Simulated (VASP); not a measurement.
# CaRu (P-6m2) in VASP: further runs

The runs below take CaRu through single point, relaxation of cell and atoms, with PBE.

Everything below comes from runs of VASP 6.6.1. Logs are shortened: lines on timing, memory, paths and dates and some standing lists are left out, and cuts for length are marked.

**1. The cell of the first run**

The structure is hexagonal, space group P-6m2 (No. 187). Conventional cell: a = 3.129 Å, b = 3.129 Å, c = 4.617 Å, α = 90.00°, β = 90.00°, γ = 120.00°. Ca (site symmetry -6m2) has 6 Ru at 2.93 Å and 6 Ca at 3.13 Å within 3.9 Å. Ru (site symmetry -6m2) has 6 Ca at 2.93 Å and 6 Ru at 3.13 Å within 3.9 Å.

**2. Single point, PBE**

Input file INCAR:

```
ALGO     = Normal         # electronic algorithm
EDIFF    = 1E-6           # SCF threshold, eV
ENCUT    = 500            # plane-wave cutoff, eV
GGA      = PE             # functional
GGA_COMPAT= False        
ISIF     = 2              # what is computed and relaxed
ISMEAR   = 0              # smearing method
LASPH    = True           # aspherical terms in the spheres
LCHARG   = True           # write CHGCAR
LELF     = True           # ELF
LREAL    = False          # projectors in reciprocal space
LVHAR    = True         
LWAVE    = False          # write WAVECAR
NBANDS   = 19             # bands
NELM     = 120            # most SCF steps
PREC     = Accurate       # precision mode
SIGMA    = 0.1            # smearing width, eV
```

Input file KPOINTS:

```
k-points
0
Gamma
  6 6 4
```

Input file POSCAR:

```
CaRu
1.0
    3.1289053093     -0.0000000027      0.0000000000
   -1.5644526523      2.7097114852      0.0000000000
    0.0000000000      0.0000000000      4.6165690457
Ca Ru
1 1
Direct
    0.3333333333      0.6666666667      0.0000000000
    0.6666666667      0.3333333333      0.5000000000
```

Potentials or basis: VASP PAW PBE potentials, release 64 (Ca_sv, Ru_pv).

Launch:

```bash
$ cat potpaw_PBE.64/Ca_sv/POTCAR potpaw_PBE.64/Ru_pv/POTCAR > POTCAR
$ mpirun -np 1 vasp_std > vasp.out
```

OUTCAR:

```text
EDIFF = 1E-6
   ENCUT = 500
   GGA = PE
   ISIF = 2
   ISMEAR = 0
   LASPH = True
   LREAL = False
   NELM = 120
   PREC = Accurate

 ion  position               nearest neighbor table
   1  0.333  0.667  0.000-   2 2.93   2 2.93   2 2.93   2 2.93   2 2.93   2 2.93
   2  0.667  0.333  0.500-   1 2.93   1 2.93   1 2.93   1 2.93   1 2.93   1 2.93

  LATTYP: Found a hexagonal cell.
 ALAT       =     3.1289053093
 C/A-ratio  =     1.4754582160

  Lattice vectors:

 A1 = (   3.1289053093,  -0.0000000027,   0.0000000000)
 A2 = (  -1.5644526523,   2.7097114852,   0.0000000000)
 A3 = (   0.0000000000,   0.0000000000,   4.6165690457)

Analysis of symmetry for initial positions (statically):
=====================================================================
 Subroutine PRICEL returns:
 Original cell was already a primitive cell.

 Routine SETGRP: Setting up the symmetry group for a
 hexagonal supercell.

 Subroutine GETGRP returns: Found 12 space group operations
 (whereof 12 operations were pure point group operations)
 out of a pool of 24 trial point group operations.

The static configuration has the point symmetry D_3h.

Analysis of symmetry for dynamics (positions and initial velocities):
=====================================================================
 Subroutine PRICEL returns:
 Original cell was already a primitive cell.

 Routine SETGRP: Setting up the symmetry group for a
 hexagonal supercell.

 Subroutine GETGRP returns: Found 12 space group operations
 (whereof 12 operations were pure point group operations)
 out of a pool of 24 trial point group operations.

The dynamic configuration has the point symmetry D_3h.

 Subroutine INISYM returns: Found 12 space group operations
 (whereof 12 operations are pure point group operations),
 and found     1 'primitive' translations

----------------------------------------------------------------------------------------

                                     Primitive cell

  volume of cell :      39.1413

  direct lattice vectors                    reciprocal lattice vectors
     3.128905309 -0.000000003  0.000000000     0.319600596  0.184521490  0.000000000
    -1.564452652  2.709711485  0.000000000     0.000000000  0.369042980  0.000000000
     0.000000000  0.000000000  4.616569046     0.000000000  0.000000000  0.216611079

  length of vectors
     3.128905309  3.128905309  4.616569046     0.369042980  0.369042980  0.216611079

  position of ions in fractional coordinates (direct lattice)
     0.333333333  0.666666667  0.000000000
     0.666666667  0.333333333  0.500000000

  ion indices of the primitive-cell ions
   primitive index   ion index
                 1           1
                 2           2

----------------------------------------------------------------------------------------

 KPOINTS: k-points

Automatic generation of k-mesh.
 Grid dimensions read from file:
 generate k-points for:    6    6    4

 Generating k-lattice:

  Cartesian coordinates                     Fractional coordinates (reciprocal lattice)
     0.053266766  0.030753582  0.000000000     0.166666667  0.000000000  0.000000000
     0.000000000  0.061507163  0.000000000     0.000000000  0.166666667  0.000000000
     0.000000000  0.000000000  0.054152770     0.000000000  0.000000000  0.250000000

  Length of vectors
     0.061507163  0.061507163  0.054152770

  Shift w.r.t. Gamma in fractional coordinates (k-lattice)
     0.000000000  0.000000000  0.000000000

 Subroutine IBZKPT returns following result:
 ===========================================

 Found     21 irreducible k-points:

 Following reciprocal coordinates:
            Coordinates               Weight
  0.000000  0.000000  0.000000      1.000000
  0.166667  0.000000  0.000000      6.000000
  0.333333  0.000000  0.000000      6.000000
  0.500000  0.000000  0.000000      3.000000
  0.166667  0.166667  0.000000      6.000000
  0.333333  0.166667  0.000000     12.000000
[... 13 lines left out ...]
  0.333333  0.166667  0.500000     12.000000
  0.333333  0.333333  0.500000      2.000000
   k-points           NKPTS =     21   k-points in BZ     NKDIM =     21   number of bands    NBANDS=     19
   number of dos      NEDOS =    301   number of ions     NIONS =      2
   total plane-waves  NPLWV =  20736
   dimension x,y,z NGX =    24 NGY =   24 NGZ =   36
   dimension x,y,z NGXF=    48 NGYF=   48 NGZF=   72
   ions per type =               1   1
   NGX,Y,Z   is equivalent  to a cutoff of  12.75, 12.75, 12.96 a.u.
   NGXF,Y,Z  is equivalent  to a cutoff of  25.50, 25.50, 25.93 a.u.
 SYSTEM =  unknown system
   PREC   = accura    normal or accurate (medium, high low for compatibility)
   ISTART =      0    job   : 0-new  1-cont  2-samecut
   ICHARG =      2    charge: 1-file 2-atom 10-const
   ISPIN  =      1    spin polarized calculation?
   LNONCOLLINEAR =      F non collinear calculations
   LSORBIT =      F    spin-orbit coupling
   LASPH  =      T    aspherical Exc in radial PAW
   ENCUT  =  500.0 eV  36.75 Ry    6.06 a.u.   5.70  5.70  8.42*2*pi/ulx,y,z
   NELM   =    120;   NELMIN=  2; NELMDL= -5     # of ELM steps
   EDIFF  = 0.1E-05   stopping-criterion for ELM
   LREAL  =      F    real-space projection
[... 7 lines left out ...]
   TEBEG  =    0.0;   TEEND  =   0.0 temperature during run
   PSTRESS=    0.0 pullay stress
   NELECT =      24.0000    total number of electrons
   NUPDOWN=      -1.0000    fix difference up-down
   EMIN   =  10.00;   EMAX   =-10.00  energy-range for DOS
   EFERMI =   0.00;   METHOD = LEGACY
   ISMEAR =     0;   SIGMA  =   0.10  broadening in eV -4-tet -1-fermi 0-gaus
   EFERMI_NEDOS =   21; number of points for ismear=-14 and -15
   IALGO  =     38    algorithm
   IMIX   =      4    mixing-type and parameters
     AMIX     =   0.40;   BMIX     =  1.00
     AMIX_MAG =   1.60;   BMIX_MAG =  1.00
  volume/ion in A,a.u.               =      19.57       132.07
  Fermi-wavevector in a.u.,A,eV,Ry     =   1.390807  2.628245 26.318362  1.934345
  Thomas-Fermi vector in A             =   2.514707
   LORBIT       =      0    0 simple, 1 ext, 2 COOP (PROOUT), +10 PAW based schemes
   GGA     = PE    functional components
   LHFCALC =     F    Hartree Fock is set to
   AEXX    =    0.0000 exact exchange contribution
   IVDW    =     0    specifies the selected vdW correction
   LEPSILON=     F    determine dielectric tensor
   LRPA    =     F    only Hartree local field effects (RPA)
 non-spin polarized calculation
 Gauss-broadening in eV      SIGMA  =   0.10
  energy-cutoff  :      500.00
  volume of cell :       39.14
 maximum number of plane-waves:      1004
 NGX is ok and might be reduce to    24

 number of electron      24.0000002 magnetization

 Free energy of the ion-electron system (eV)
  ---------------------------------------------------
  ext. energy  EPLUGINS =         0.00000000
  ---------------------------------------------------
  free energy    TOTEN  =        -9.87849223 eV

  energy without entropy =       -9.86415823  energy(sigma->0) =       -9.87132523

 E-fermi :   6.2632     XC(G=0): -11.1789

 val. band max:        6.2434076511   @ k =   0.1667   0.0000   0.0000
 cond. band min:       6.2778487201   @ k =   0.1667   0.0000   0.5000
 fundamental gap:      0.0344410690
 Fermi energy:         6.2632488511

 k-point     1 :       0.0000    0.0000    0.0000
  band No.  band energies     occupation
      1     -35.3428      2.00000
      2     -35.3428      2.00000
      3     -35.1898      2.00000
      4     -33.8676      2.00000
      5     -14.7899      2.00000
      6     -14.5703      2.00000
[... 11 lines left out ...]
     18      12.6474      0.00000
     19      12.6474      0.00000

 k-point     2 :       0.1667    0.0000    0.0000
  band No.  band energies     occupation
      1     -35.3858      2.00000
      2     -35.3530      2.00000
      3     -35.1838      2.00000
      4     -33.8276      2.00000
      5     -14.8146      2.00000
      6     -14.7570      2.00000
[... 11 lines left out ...]
     18      12.6932      0.00000
     19      13.8370      0.00000

 k-point     3 :       0.3333    0.0000    0.0000
  band No.  band energies     occupation
      1     -35.4705      2.00000
      2     -35.3735      2.00000
      3     -35.1719      2.00000
      4     -33.7473      2.00000
      5     -15.2767      2.00000
      6     -14.7224      2.00000
[... 11 lines left out ...]
     18      12.7534      0.00000
     19      16.0100      0.00000

 k-point     4 :       0.5000    0.0000    0.0000
  band No.  band energies     occupation
      1     -35.5122      2.00000
      2     -35.3836      2.00000
      3     -35.1659      2.00000
      4     -33.7069      2.00000
      5     -15.4964      2.00000
      6     -14.7719      2.00000
[... 11 lines left out ...]
     18      13.6676      0.00000
     19      14.8483      0.00000

 k-point     5 :       0.1667    0.1667    0.0000
  band No.  band energies     occupation
      1     -35.4415      2.00000
      2     -35.3765      2.00000
      3     -35.1749      2.00000
      4     -33.7674      2.00000
      5     -15.1188      2.00000
      6     -14.7465      2.00000
[... 11 lines left out ...]
     18      12.5134      0.00000
     19      15.6910      0.00000
[... 268 lines left out ...]
      2     -35.3835      2.00000
      3     -35.1704      2.00000
      4     -33.7103      2.00000
      5     -15.4799      2.00000
      6     -14.7770      2.00000
[... 11 lines left out ...]
     18      12.8815      0.00000
     19      13.6860      0.00000

 k-point    19 :       0.1667    0.1667    0.5000
  band No.  band energies     occupation
      1     -35.4380      2.00000
      2     -35.3760      2.00000
      3     -35.1888      2.00000
      4     -33.7562      2.00000
      5     -15.1084      2.00000
      6     -14.7489      2.00000
[... 11 lines left out ...]
     18      12.1315      0.00000
     19      12.5190      0.00000

 k-point    20 :       0.3333    0.1667    0.5000
  band No.  band energies     occupation
      1     -35.4861      2.00000
      2     -35.4045      2.00000
      3     -35.1704      2.00000
      4     -33.7103      2.00000
      5     -15.3665      2.00000
      6     -14.9033      2.00000
[... 11 lines left out ...]
     18      12.4691      0.00000
     19      14.2059      0.00000

 k-point    21 :       0.3333    0.3333    0.5000
  band No.  band energies     occupation
      1     -35.4594      2.00000
      2     -35.4570      2.00000
      3     -35.1645      2.00000
      4     -33.6946      2.00000
      5     -15.2095      2.00000
      6     -15.2066      2.00000
[... 11 lines left out ...]
     18      12.8285      0.00000
     19      15.8443      0.00000

------------------------ aborting loop because EDIFF is reached ----------------------------------------

  FORCE on cell =-STRESS in cart. coord.  units (eV):
  Direction    XX          YY          ZZ          XY          YZ          ZX
  --------------------------------------------------------------------------------------
  -------------------------------------------------------------------------------------
  Total        0.0288449      0.0288449      0.0907093      0.0000000     -0.0000000      0.0000000
  in kB        1.1807155      1.1807155      3.7130221      0.0000000     -0.0000000      0.0000000
  external PRESSURE =       2.0248177 kB  Pullay stress =       0.0000000 kB

 VOLUME and BASIS-vectors are now :
 -----------------------------------------------------------------------------
  energy-cutoff  :      500.00
  volume of cell :       39.14
      direct lattice vectors                 reciprocal lattice vectors
     3.128905309 -0.000000003  0.000000000     0.319600596  0.184521490  0.000000000
    -1.564452652  2.709711485  0.000000000     0.000000000  0.369042980  0.000000000
     0.000000000  0.000000000  4.616569046     0.000000000  0.000000000  0.216611079

 POSITION                                       TOTAL-FORCE (eV/Angst)
 -----------------------------------------------------------------------------------
      0.00000      1.80647      0.00000         0.000000      0.000000      0.000000
      1.56445      0.90324      2.30828        -0.000000     -0.000000      0.000000
 -----------------------------------------------------------------------------------
    total drift:                               -0.000000      0.000000      0.000000

  FREE ENERGIE OF THE ION-ELECTRON SYSTEM (eV)
  ---------------------------------------------------
  free  energy   TOTEN  =        -9.8784922313 eV

  energy  without entropy=       -9.8641582335  energy(sigma->0) =       -9.87132523
```

It took 15 s on 1 thread of Intel Xeon (Emerald Rapids), shared host; peak memory 0.16 GiB.

Results:

```
Free energy            : -9.8785 eV
Pressure               : 0.2 GPa
Band gap on the k mesh : zero (bands 12 and 13 overlap by 0.90 eV)
```

Stress tensor (GPa, compression positive):
```
0.12 0.00 0.00
0.00 0.12 0.00
0.00 0.00 0.37
```

Levels at points of the mesh, in eV from the Fermi level:
```
           k point  band 10  band 11  band 12  band 13  band 14  band 15
(0.00, 0.00, 0.00)    -0.83    -0.83     0.16     0.16     2.35     2.88
(0.50, 0.00, 0.00)    -1.73    -0.51     0.22     1.22     2.27     2.67
(0.00, 0.00, 0.50)    -0.93    -0.93    -0.83     0.04     0.04     3.21
(0.50, 0.00, 0.50)    -1.27    -0.11     0.84     1.21     1.56     3.45
```

Caveat: the k points lie up to 0.39 Å⁻¹ apart, too coarse for converged energies and pressures of a metal.

[end of part 1 of 3]

The gap in the log of VASP goes by the Fermi energy; the results here count the filled bands.